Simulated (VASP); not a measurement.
A run of VASP 6.6.1:

File POSCAR:

```
Yb
1.0
    0.0000000000      2.6096620394      2.6096620394
    2.6096620394      0.0000000000      2.6096620394
    2.6096620394      2.6096620394      0.0000000000
Yb
1
Direct
    0.0000000000      0.0000000000      0.0000000000
```

The input INCAR.step1:

```
  PREC = Accurate
  ENCUT = 520
  ISMEAR = -1
  SIGMA = 0.6
  LREAL = F
  LASPH = T
  NELM = 80
  NBANDS = 18
  GGA = PE
  ALGO = Normal
  EDIFF = 1E-4
  LWAVE = T
  LCHARG = F
```

File INCAR.step2:

```
  PREC = Accurate
  ENCUT = 520
  EDIFF = 1E-6
  ISMEAR = -1
  SIGMA = 0.6
  LREAL = F
  LASPH = T
  NELM = 80
  ALGO = Normal
  ISIF = 2
  LWAVE = F
  LCHARG = T
  METAGGA = R2SCAN
  LMIXTAU = T
  LELF = T
  LVHAR = T
  NBANDS = 18
  ISTART = 1
```

The input KPOINTS:

```
Automatic mesh
0
Gamma
  10 10 10
```

Potentials or basis: VASP PAW PBE potentials, release 64 (Yb).

Launch:

```console
$ cat potpaw_PBE.64/Yb/POTCAR > POTCAR
$ cp INCAR.step1 INCAR
$ mpirun -np 1 vasp_std > vasp.out
$ cp INCAR.step2 INCAR
$ mpirun -np 1 vasp_std > vasp.out
```

Hardware: 1 thread of Intel(R) Xeon(R) 6975P-C (Granite Rapids), with other jobs on the host.

**Question.** Estimate the wall time of this run.

**Answer.** Wall time 120 s on 1 thread of Intel(R) Xeon(R) 6975P-C (Granite Rapids), on a shared host, peak memory 0.19 GiB. Counts: k points 47.
